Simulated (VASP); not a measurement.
Write the native input for VASP 6.6.1 that does the following.

- Task: relaxation of cell and atoms
- Functional: PBE
- Potentials or basis: VASP PAW PBE potentials, release 64 (Tb_3, W_sv, O), 4f in core
- Cutoff: 600 eV
- k mesh: 12 × 12 × 4
- Occupations: gaussian, width 0.1 eV
- Spin: collinear spin
- Starting moments: [0.0, 0.0, 0.0, 0.0, 0.67, 0.0] μB
- Dipole correction: no
- Further INCAR settings: ALGO = Normal; EDIFF = 1e-07; IBRION = 2; EDIFFG = -0.01; NSW = 100; ISIF = 3

The structure of Tb4WO lies in POSCAR:

```
Tb4WO
1.0
    3.4826367624      0.0000000000      0.0000000000
   -1.7413183812      3.0160519084      0.0000000000
    0.0000000000      0.0000000000     13.3485523977
Tb W O
4 1 1
Direct
    0.3333333333      0.6666666667      0.8976919627
    0.3333333333      0.6666666667      0.3374827696
    0.6666666667      0.3333333333      0.6625172304
    0.6666666667      0.3333333333      0.1023080373
    0.0000000000      0.0000000000      0.5000000000
    0.0000000000      0.0000000000      0.0000000000
```

The cell was generated, and may not be a known phase.

One way to write it, as run:

INCAR

```
SYSTEM = Tb4WO
ALGO     = Normal         ! electronic algorithm
EDIFF    = 1E-7           ! SCF threshold, eV
EDIFFG   = -0.01          ! ionic threshold
ENCUT    = 600            ! plane-wave cutoff, eV
GGA      = PE             ! functional
GGA_COMPAT= .FALSE.      
IBRION   = 2              ! ionic algorithm
ISIF     = 3              ! what is computed and relaxed
ISMEAR   = 0              ! smearing method
ISPIN    = 2              ! spin polarisation
KPAR     = 4            
LASPH    = .TRUE.         ! aspherical terms in the spheres
LCHARG   = .FALSE.        ! write CHGCAR
LMAXMIX  = 6              ! l up to which the mixer works
LORBIT   = 11             ! projections on sites
LREAL    = .FALSE.        ! projectors in reciprocal space
LWAVE    = .FALSE.        ! write WAVECAR
MAGMOM   = 0 0 0 0 0.67 0 ! initial moments
NELM     = 200            ! most SCF steps
NELMIN   = 4            
NSW      = 100            ! ionic steps
PREC     = Accurate       ! precision mode
SIGMA    = 0.1            ! smearing width, eV
```

KPOINTS

```
k-points
0
G
  12 12 4
  0 0 0
```

Potentials or basis: VASP PAW PBE potentials, release 64 (Tb_3, W_sv, O), 4f in core.

Run with:

```console
$ cat potpaw_PBE.64/Tb_3/POTCAR potpaw_PBE.64/W_sv/POTCAR potpaw_PBE.64/O/POTCAR > POTCAR
$ mpirun -np 4 vasp_std > vasp.out
```

It gave:

```json
{
 "Relaxed volume": "23.36 Å³/atom",
 "Relaxed cell": "a = 3.460 Å, b = 3.460 Å, c = 13.516 Å, α = 90.00°, β = 90.00°, γ = 120.00°",
 "Space group after relaxing (to 0.1 Å)": "P-3m1 (No. 164)",
 "Energy gained by relaxing": "0.7 meV/atom",
 "Ionic steps": "10",
 "Pressure after relaxing": "0.0 GPa",
 "Largest force after relaxing": "0.007 eV/Å",
 "Band gap on the k mesh": "zero (filled and empty bands overlap)",
 "Net moment": "0.00 μB per cell",
 "Valence electrons inside the program's atomic spheres": "Tb 8.03, 8.13 (each value once); W 11.86; O 4.98"
}
```

Caveat: the magnetic or orbital state may not be the lowest; the moments typed at the start vanished in this run; spin-orbit coupling is left out, which moves the levels of the heavy elements; the 4f electrons are frozen in the core, so they carry no moment and show no levels.

Wall time 38 min on 4 MPI ranks on Intel(R) Xeon(R) 6975P-C (Granite Rapids), with other jobs on the host, peak memory 0.77 GiB a rank.
